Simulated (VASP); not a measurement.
Write the native input for VASP 6.6.1 that does the following.

- Task: single point
- Functional: r2SCAN
- Potentials or basis: VASP PAW PBE potentials, release 64 (Pt)
- Cutoff: 550 eV
- k mesh: 10 × 10 × 10
- Occupations: fermi-dirac, width 0.05 eV
- Spin: no spin polarisation
- Dipole correction: no
- Further INCAR settings: ALGO = Normal; EDIFF = 1e-06; NBANDS = 11

Pt:

```
Pt
1.0
     0.00000    1.97049    1.97049
     1.97049    0.00000    1.97049
     1.97049    1.97049    0.00000
Pt
1
Direct
  0.00000 0.00000 0.00000
```

These files were run (other wordings do the same):

POSCAR

```
Pt
1.0
    0.0000000000      1.9704896052      1.9704896052
    1.9704896052      0.0000000000      1.9704896052
    1.9704896052      1.9704896052      0.0000000000
Pt
1
Direct
    0.0000000000      0.0000000000      0.0000000000
```

INCAR.step1

```
SYSTEM = Pt
  PREC = Accurate
  ENCUT = 550
  ISMEAR = -1
  SIGMA = 0.05
  LREAL = .FALSE.
  LASPH = .TRUE.
  NELM = 120
  NBANDS = 11
  GGA = PE
  ALGO = Normal
  EDIFF = 1E-5
  LWAVE = .TRUE.
  LCHARG = .FALSE.
  GGA_COMPAT = .FALSE.
```

INCAR.step2

```
SYSTEM = Pt
  PREC = Accurate
  ENCUT = 550
  EDIFF = 1E-6
  ISMEAR = -1
  SIGMA = 0.05
  LREAL = .FALSE.
  LASPH = .TRUE.
  NELM = 120
  ALGO = Normal
  ISIF = 2
  LWAVE = .FALSE.
  LCHARG = .FALSE.
  METAGGA = R2SCAN
  LMIXTAU = .TRUE.
  NBANDS = 11
  ISTART = 1
  GGA_COMPAT = .FALSE.
```

KPOINTS

```
Automatic mesh
0
G
  10 10 10
  0 0 0
```

Potentials or basis: VASP PAW PBE potentials, release 64 (Pt).

Run with:

```console
$ cat potpaw_PBE.64/Pt/POTCAR > POTCAR
$ cp INCAR.step1 INCAR
$ mpirun -np 1 vasp_std > vasp.out
$ cp INCAR.step2 INCAR
$ mpirun -np 1 vasp_std > vasp.out
```

Results of the run:

The pressure is 0.7 GPa and the band gap on the k mesh is zero (bands 5 and 6 overlap by 2.30 eV).

Caveat: the PAW data sets were made with another functional, which shifts forces and pressure a little; spin-orbit coupling is left out, which moves the levels of the heavy elements.

Wall time 44 s on 1 thread of Intel Xeon 8259CL, with other jobs on the host, peak memory 0.15 GiB.
